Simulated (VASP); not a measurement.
Input of a VASP 6.6.1 run:

Contents of INCAR:

```
PREC = Accurate ; ENCUT = 600
EDIFF = 1E-6 ; ISMEAR = 0
SIGMA = 0.1 ; LREAL = False
LASPH = True ; NELM = 200
ALGO = Normal ; ISIF = 2
LWAVE = False ; LCHARG = True
ISPIN = 2 ; MAGMOM = 0 0 1 0 0 0
LORBIT = 11 ; LMAXMIX = 4
GGA = PE ; LELF = True
LVHAR = True ; NBANDS = 36
GGA_COMPAT = False
```

File KPOINTS:

```
Automatic mesh
0
Gamma
  6 6 6
```

The input POSCAR:

```
Hf2TaN3
1.0
    5.6272864381      0.0000000000      0.0000000000
   -2.8136432191      4.8733730098      0.0000000000
    0.0000000000      0.0000000000      2.9369859778
Hf Ta N
2 1 3
Direct
    0.3333333333      0.6666666667      0.0000000000
    0.6666666667      0.3333333333      0.0000000000
    0.0000000000      0.0000000000      0.0000000000
    0.5000000000      0.0000000000      0.5000000000
    0.5000000000      0.5000000000      0.5000000000
    0.0000000000      0.5000000000      0.5000000000
```

Potentials or basis: VASP PAW PBE potentials, release 64 (Hf_pv, Ta_pv, N).

Run with:

```bash
$ cat potpaw_PBE.64/Hf_pv/POTCAR potpaw_PBE.64/Ta_pv/POTCAR potpaw_PBE.64/N/POTCAR > POTCAR
$ mpirun -np 1 vasp_std > vasp.out
```

Problem. What does it give for the band gap on the k mesh?

Solution. Zero (filled and empty bands overlap).

Problem. What does it give for the net moment?

Solution. 0.00 μB per cell.

Problem. What does it give for the pressure?

Solution. -1.7 GPa.

Stress tensor (GPa, compression positive):
```
-1.49  0.00  0.00
 0.00 -1.49  0.00
 0.00  0.00 -2.05
```

Caveat: spin-orbit coupling is left out, which moves the levels of the heavy elements.

The PBE single point behind this (6 atoms in its input) took 24 min of wall time on one MPI rank of virtual AMD Turin. The host was shared with other jobs.
